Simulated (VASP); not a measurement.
**PbSe2: single point with PBE**

PbSe2:

```
Pb Se
1.0
     0.00000    3.53633    3.53633
     3.53633    0.00000    3.53633
     3.53633    3.53633    0.00000
Pb Se
1 2
Direct
  0.00000 0.00000 0.00000
  0.25000 0.25000 0.25000
  0.75000 0.75000 0.75000
```

| Item | Value |
| --- | --- |
| Program | VASP 6.6.1 |
| Task | single point |
| Functional | PBE |
| Potentials or basis | VASP PAW PBE potentials, release 64 (Pb_d, Se) |
| Cutoff | 500 eV |
| k mesh | 6 × 6 × 6 |
| Occupations | fermi-dirac, width 0.02 eV |
| Spin | no spin polarisation |
| Dipole correction | no |
| Further INCAR settings | ALGO = Normal; EDIFF = 1e-06; NBANDS = 20 |

```json
{
  "Pressure": "0.9 GPa",
  "Band gap on the k mesh": "zero (bands 13 and 14 overlap by 1.42 eV)"
}
```

Levels at points of the mesh, in eV from the Fermi level:
| k point | band 10 | band 11 | band 12 | band 13 | band 14 | band 15 | band 16 | band 17 |
| --- | --- | --- | --- | --- | --- | --- | --- | --- |
| (0.00, 0.00, 0.00) | -2.20 | -2.20 | -1.03 | -1.03 | -1.03 | 2.43 | 2.43 | 2.43 |
| (0.50, 0.00, 0.00) | -2.55 | -2.46 | -1.50 | -1.50 | 0.49 | 4.31 | 4.31 | 5.46 |
| (0.50, 0.50, 0.00) | -3.85 | -1.35 | 0.32 | 0.32 | 0.63 | 2.81 | 5.55 | 5.55 |

Wall time 18 s on 1 thread of Intel Xeon 8481C (shared host), peak memory 0.21 GiB.

Caveat: the structure was generated, so it needn't be the stable form of PbSe2; spin-orbit coupling is left out, which moves the levels of the heavy elements.
